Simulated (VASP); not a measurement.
Wanted: the native input for a VASP 6.6.1 run.

```
Task                   : single point
Functional             : PBEsol
Potentials or basis    : VASP PAW PBE potentials, release 64 (S, Ti_sv)
Cutoff                 : 400 eV
k mesh                 : 15 × 15 × 1
Occupations            : fermi-dirac, width 0.03 eV
Spin                   : no spin polarisation
Dipole correction      : yes
Electric field (eV/Å)  : -0.2 eV/Å
Further INCAR settings : ALGO = Normal; EDIFF = 1e-06; NBANDS = 22; NELMDL = -8; EFIELD = -0.2
```

The structure of Ti2S lies in POSCAR:

```
Ti2S
1.0
    3.3359381824      0.0000000000      0.0000000000
   -1.6679690912      2.8890072114      0.0000000000
    0.0000000000      0.0000000000     18.4829000000
S Ti
1 2
Direct
    0.0000000000      0.0000000000      0.5000000000
    0.3333333333      0.6666666667      0.5671672554
    0.6666666667      0.3333333333      0.4328327446
```

One way to write it, as run:

INCAR

```
  PREC = Accurate
  ENCUT = 400
  EDIFF = 1E-6
  ISMEAR = -1
  SIGMA = 0.03
  LREAL = F
  LASPH = T
  NELM = 120
  ALGO = Normal
  ISIF = 2
  LWAVE = F
  LCHARG = T
  LDIPOL = T
  IDIPOL = 3
  DIPOL = 0.5 0.5 0.500
  GGA = PS
  LELF = T
  LVHAR = T
  LVACPOTAV = T
  NBANDS = 22
  EFIELD = -0.2
  GGA_COMPAT = F
  NELMDL = -8
```

KPOINTS

```
Automatic mesh
0
Gamma
  15 15 1
```

Potentials or basis: VASP PAW PBE potentials, release 64 (S, Ti_sv).

The run is started by

```sh
$ cat potpaw_PBE.64/S/POTCAR potpaw_PBE.64/Ti_sv/POTCAR > POTCAR
$ mpirun -np 1 vasp_std > vasp.out
```

Results of the run:

* Largest force: 0.057 eV/Å
* Band gap on the k mesh: zero (bands 15 and 16 overlap by 0.37 eV)

Caveat: the PAW data sets were made with another functional, which shifts forces and pressure a little.

It used 170 s of CPU time on 1 thread of Intel Xeon 8481C, with other jobs on the host.
